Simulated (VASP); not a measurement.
# IrPt3 (Fm-3m) in VASP: relaxation of cell and atoms with LDA

Aim: the relaxation of cell and atoms of IrPt3 with LDA.

Program: VASP 6.6.1. These are calculated values, not measurements. Logs are shortened: lines on timing, memory, paths and dates and some standing lists are left out, and cuts for length are marked.

**1. The cell of the first run**

The structure is cubic, space group Fm-3m (No. 225). Conventional cell: a = 6.270 Å, b = 6.270 Å, c = 6.270 Å, α = 90.00°, β = 90.00°, γ = 90.00°. Ir (site symmetry m-3m) has 14 Pt at 2.71 to 3.13 Å within 3.6 Å. Pt (site symmetry m-3m) has 8 Pt at 2.71 Å and 6 Ir at 3.13 Å within 3.6 Å. Pt (site symmetry -43m) has 4 Ir at 2.71 Å and 10 Pt at 2.71 to 3.13 Å within 3.6 Å.

**2. Relaxation of cell and atoms, LDA**

Input file INCAR:

```
SYSTEM = IrPt3
PREC = Accurate ; ENCUT = 500
EDIFF = 1E-7 ; ISMEAR = 0
SIGMA = 0.1 ; LREAL = .False.
LASPH = .True. ; NELM = 120
ALGO = Normal ; ISIF = 3
LWAVE = .False. ; LCHARG = .False.
IBRION = 2 ; NSW = 60
EDIFFG = -0.03 ; GGA_COMPAT = .False.
NELMIN = 4
```

Input file KPOINTS:

```
regular mesh
0
Gamma
  7 7 7
  0 0 0
```

Input file POSCAR:

```
IrPt3
1.0
    0.0000000000      3.1350000000      3.1350000000
    3.1350000000      0.0000000000      3.1350000000
    3.1350000000      3.1350000000      0.0000000000
Ir Pt
1 3
Direct
    0.0000000000      0.0000000000      0.0000000000
    0.5000000000      0.5000000000      0.5000000000
    0.2500000000      0.2500000000      0.2500000000
    0.7500000000      0.7500000000      0.7500000000
```

Potentials or basis: VASP PAW LDA potentials, release 64 (Ir, Pt).

On the command line:

```
cat potpaw_LDA.64/Ir/POTCAR potpaw_LDA.64/Pt/POTCAR > POTCAR
mpirun -np 1 vasp_std > vasp.out
```

OUTCAR:

```text
SYSTEM = IrPt3
   PREC = Accurate
   ENCUT = 500
   EDIFF = 1E-7
   ISMEAR = 0
   LREAL = .False.
   LASPH = .True.
   NELM = 120
   ISIF = 3
   IBRION = 2
   NSW = 60
   EDIFFG = -0.03
   NELMIN = 4

 ion  position               nearest neighbor table
   1  0.000  0.000  0.000-   4 2.71   4 2.71   4 2.71   3 2.71   4 2.71   3 2.71   3 2.71   3 2.71
                             2 3.13   2 3.13   2 3.13   2 3.13   2 3.13   2 3.13
   2  0.500  0.500  0.500-   3 2.71   3 2.71   3 2.71   3 2.71   4 2.71   4 2.71   4 2.71   4 2.71
                             1 3.13   1 3.13   1 3.13   1 3.13   1 3.13   1 3.13
   3  0.250  0.250  0.250-   1 2.71   1 2.71   1 2.71   1 2.71   2 2.71   2 2.71   2 2.71   2 2.71
                             4 3.13   4 3.13   4 3.13   4 3.13   4 3.13   4 3.13
   4  0.750  0.750  0.750-   2 2.71   2 2.71   2 2.71   1 2.71   2 2.71   1 2.71   1 2.71   1 2.71
                             3 3.13   3 3.13   3 3.13   3 3.13   3 3.13   3 3.13

  LATTYP: Found a face centered cubic cell.
 ALAT       =     6.2700000000

  Lattice vectors:

 A1 = (   0.0000000000,   3.1350000000,   3.1350000000)
 A2 = (   3.1350000000,   0.0000000000,   3.1350000000)
 A3 = (   3.1350000000,   3.1350000000,   0.0000000000)

Analysis of symmetry for initial positions (statically):
=====================================================================
 Subroutine PRICEL returns:
 Original cell was already a primitive cell.

 Routine SETGRP: Setting up the symmetry group for a
 face centered cubic supercell.

 Subroutine GETGRP returns: Found 48 space group operations
 (whereof 48 operations were pure point group operations)
 out of a pool of 48 trial point group operations.

The static configuration has the point symmetry O_h .

Analysis of symmetry for dynamics (positions and initial velocities):
=====================================================================
 Subroutine PRICEL returns:
 Original cell was already a primitive cell.

 Routine SETGRP: Setting up the symmetry group for a
 face centered cubic supercell.

 Subroutine GETGRP returns: Found 48 space group operations
 (whereof 48 operations were pure point group operations)
 out of a pool of 48 trial point group operations.

The dynamic configuration has the point symmetry O_h .

 Subroutine INISYM returns: Found 48 space group operations
 (whereof 48 operations are pure point group operations),
 and found     1 'primitive' translations

----------------------------------------------------------------------------------------

                                     Primitive cell

  volume of cell :      61.6230

  direct lattice vectors                    reciprocal lattice vectors
     0.000000000  3.135000000  3.135000000    -0.159489633  0.159489633  0.159489633
     3.135000000  0.000000000  3.135000000     0.159489633 -0.159489633  0.159489633
     3.135000000  3.135000000  0.000000000     0.159489633  0.159489633 -0.159489633

  length of vectors
     4.433559518  4.433559518  4.433559518     0.276244148  0.276244148  0.276244148

  position of ions in fractional coordinates (direct lattice)
     0.000000000  0.000000000  0.000000000
     0.500000000  0.500000000  0.500000000
     0.250000000  0.250000000  0.250000000
     0.750000000  0.750000000  0.750000000

  ion indices of the primitive-cell ions
   primitive index   ion index
                 1           1
                 2           2
                 3           3
                 4           4

----------------------------------------------------------------------------------------

 KPOINTS: regular mesh

Automatic generation of k-mesh.
 Grid dimensions read from file:
 generate k-points for:    7    7    7

 Generating k-lattice:

  Cartesian coordinates                     Fractional coordinates (reciprocal lattice)
    -0.022784233  0.022784233  0.022784233     0.142857143  0.000000000  0.000000000
     0.022784233 -0.022784233  0.022784233     0.000000000  0.142857143  0.000000000
     0.022784233  0.022784233 -0.022784233     0.000000000  0.000000000  0.142857143

  Length of vectors
     0.039463450  0.039463450  0.039463450

  Shift w.r.t. Gamma in fractional coordinates (k-lattice)
     0.000000000  0.000000000  0.000000000

 Subroutine IBZKPT returns following result:
 ===========================================

 Found     20 irreducible k-points:

 Following reciprocal coordinates:
            Coordinates               Weight
  0.000000  0.000000  0.000000      1.000000
  0.142857  0.000000  0.000000      8.000000
  0.285714  0.000000  0.000000      8.000000
  0.428571  0.000000  0.000000      8.000000
  0.142857  0.142857  0.000000      6.000000
  0.285714  0.142857  0.000000     24.000000
[... 12 lines left out ...]
 -0.428571  0.428571  0.142857     24.000000
 -0.285714  0.428571  0.142857     24.000000
   k-points           NKPTS =     20   k-points in BZ     NKDIM =     20   number of bands    NBANDS=     23
   number of dos      NEDOS =    301   number of ions     NIONS =      4
   total plane-waves  NPLWV =  32768
   dimension x,y,z NGX =    32 NGY =   32 NGZ =   32
   dimension x,y,z NGXF=    64 NGYF=   64 NGZF=   64
   ions per type =               1   3
   NGX,Y,Z   is equivalent  to a cutoff of  12.00, 12.00, 12.00 a.u.
   NGXF,Y,Z  is equivalent  to a cutoff of  24.00, 24.00, 24.00 a.u.
 SYSTEM =  IrPt3
   PREC   = accura    normal or accurate (medium, high low for compatibility)
   ISTART =      0    job   : 0-new  1-cont  2-samecut
   ICHARG =      2    charge: 1-file 2-atom 10-const
   ISPIN  =      1    spin polarized calculation?
   LNONCOLLINEAR =      F non collinear calculations
   LSORBIT =      F    spin-orbit coupling
   LASPH  =      T    aspherical Exc in radial PAW
   ENCUT  =  500.0 eV  36.75 Ry    6.06 a.u.   8.08  8.08  8.08*2*pi/ulx,y,z
   NELM   =    120;   NELMIN=  4; NELMDL= -5     # of ELM steps
   EDIFF  = 0.1E-06   stopping-criterion for ELM
   LREAL  =      F    real-space projection
   EDIFFG = -.3E-01   stopping-criterion for IOM
   NSW    =     60    number of steps for IOM
   IBRION =      2    ionic relax: 0-MD 1-quasi-New 2-CG
   NFREE  =      1    steps in history (QN), initial steepest desc. (CG)
   ISIF   =      3    stress and relaxation
   ISYM   =      2    0-nonsym 1-usesym 2-fastsym
   POTIM  = 0.5000    time-step for ionic-motion
   TEBEG  =    0.0;   TEEND  =   0.0 temperature during run
   PSTRESS=    0.0 pullay stress
   NELECT =      39.0000    total number of electrons
   NUPDOWN=      -1.0000    fix difference up-down
   EMIN   =  10.00;   EMAX   =-10.00  energy-range for DOS
   EFERMI =   0.00;   METHOD = LEGACY
   ISMEAR =     0;   SIGMA  =   0.10  broadening in eV -4-tet -1-fermi 0-gaus
   EFERMI_NEDOS =   21; number of points for ismear=-14 and -15
   IALGO  =     38    algorithm
   IMIX   =      4    mixing-type and parameters
     AMIX     =   0.40;   BMIX     =  1.00
     AMIX_MAG =   1.60;   BMIX_MAG =  1.00
  volume/ion in A,a.u.               =      15.41       103.96
  Fermi-wavevector in a.u.,A,eV,Ry     =   1.405558  2.656120 26.879585  1.975594
  Thomas-Fermi vector in A             =   2.528007
   LORBIT       =      0    0 simple, 1 ext, 2 COOP (PROOUT), +10 PAW based schemes
   GGA     = CA    functional components
   LHFCALC =     F    Hartree Fock is set to
   AEXX    =    0.0000 exact exchange contribution
   IVDW    =     0    specifies the selected vdW correction
   LEPSILON=     F    determine dielectric tensor
   LRPA    =     F    only Hartree local field effects (RPA)
 conjugate gradient relaxation of ions
 non-spin polarized calculation
 Gauss-broadening in eV      SIGMA  =   0.10
  energy-cutoff  :      500.00
  volume of cell :       61.62
 maximum number of plane-waves:      1584
   NGX = 17   NGY = 17   NGZ = 17

--------------------------------------- Ionic step        1  -------------------------------------------

 number of electron      39.0000002 magnetization

 Free energy of the ion-electron system (eV)
  ---------------------------------------------------
  ext. energy  EPLUGINS =         0.00000000
  ---------------------------------------------------
  free energy    TOTEN  =       -31.57078920 eV

  energy without entropy =      -31.53720316  energy(sigma->0) =      -31.55399618

------------------------ aborting loop because EDIFF is reached ----------------------------------------

  FORCE on cell =-STRESS in cart. coord.  units (eV):
  Direction    XX          YY          ZZ          XY          YZ          ZX
  --------------------------------------------------------------------------------------
  -------------------------------------------------------------------------------------
  Total       -4.1765705     -4.1765705     -4.1765705     -0.0000000     -0.0000000     -0.0000000
  in kB     -108.5894833   -108.5894833   -108.5894833     -0.0000000     -0.0000000     -0.0000000
  external PRESSURE =    -108.5894833 kB  Pullay stress =       0.0000000 kB
[... 99 lines left out ...]
  energy  without entropy=      -31.6216280138  energy(sigma->0) =      -31.63722297

--------------------------------------- Ionic step        4  -------------------------------------------

 number of electron      38.9999997 magnetization

 Free energy of the ion-electron system (eV)
  ---------------------------------------------------
  ext. energy  EPLUGINS =         0.00000000
  ---------------------------------------------------
  free energy    TOTEN  =       -31.65300528 eV

  energy without entropy =      -31.62191133  energy(sigma->0) =      -31.63745831

 E-fermi :  10.7245     XC(G=0): -13.8008

 val. band max:       10.7145083549   @ k =  -0.2857   0.4286   0.1429
 cond. band min:      10.7434282531   @ k =   0.0000   0.0000   0.0000
 fundamental gap:      0.0289198982
 Fermi energy:        10.7244816724

 k-point     1 :       0.0000    0.0000    0.0000
  band No.  band energies     occupation
      1       0.5059      2.00000
      2       3.9889      2.00000
      3       3.9889      2.00000
      4       5.9315      2.00000
      5       5.9315      2.00000
      6       5.9315      2.00000
[... 540 lines left out ...]
  FREE ENERGIE OF THE ION-ELECTRON SYSTEM (eV)
  ---------------------------------------------------
  free  energy   TOTEN  =       -31.6530052826 eV

  energy  without entropy=      -31.6219113283  energy(sigma->0) =      -31.63745831

 reached required accuracy - stopping structural energy minimisation
```

Run time: 56 s. Hardware: 1 thread of Intel Xeon Platinum 8488C (Sapphire Rapids), shared host; peak memory 0.18 GiB.

Results:

- Free energy: -31.6530 eV
- Relaxed volume: 14.83 Å³/atom
- Relaxed cell: a = 4.377 Å, b = 4.377 Å, c = 4.377 Å, α = 60.00°, β = 60.00°, γ = 60.00°
- Space group after relaxing (to 0.1 Å): Fm-3m (No. 225)
- Energy gained by relaxing: 20.6 meV/atom
- Ionic steps: 4
- Pressure after relaxing: -0.1 GPa
- Band gap on the k mesh: zero (an odd number of electrons rules out a gap without spin polarisation)

Step by step:
| step | energy change (eV) | largest force (eV/Å) | pressure (GPa) | volume (Å³) |
| --- | --- | --- | --- | --- |
| 1 | 0.0000 | 0.0000 | -10.86 | 61.62 |
| 2 | 0.8064 | 0.0000 | 49.20 | 52.77 |
| 3 | -0.0820 | 0.0000 | -0.57 | 59.40 |
| 4 | -0.0822 | 0.0000 | -0.11 | 59.31 |

Final structure:
```
Ir Pt
1.0
     0.00000    3.09532    3.09532
     3.09532    0.00000    3.09532
     3.09532    3.09532    0.00000
Ir Pt
1 3
Direct
  0.00000 0.00000 0.00000
  0.50000 0.50000 0.50000
  0.25000 0.25000 0.25000
  0.75000 0.75000 0.75000
```

Caveat: spin-orbit coupling is left out, which moves the levels of the heavy elements.

The gap in the log of VASP goes by the Fermi energy; the results here count the filled bands.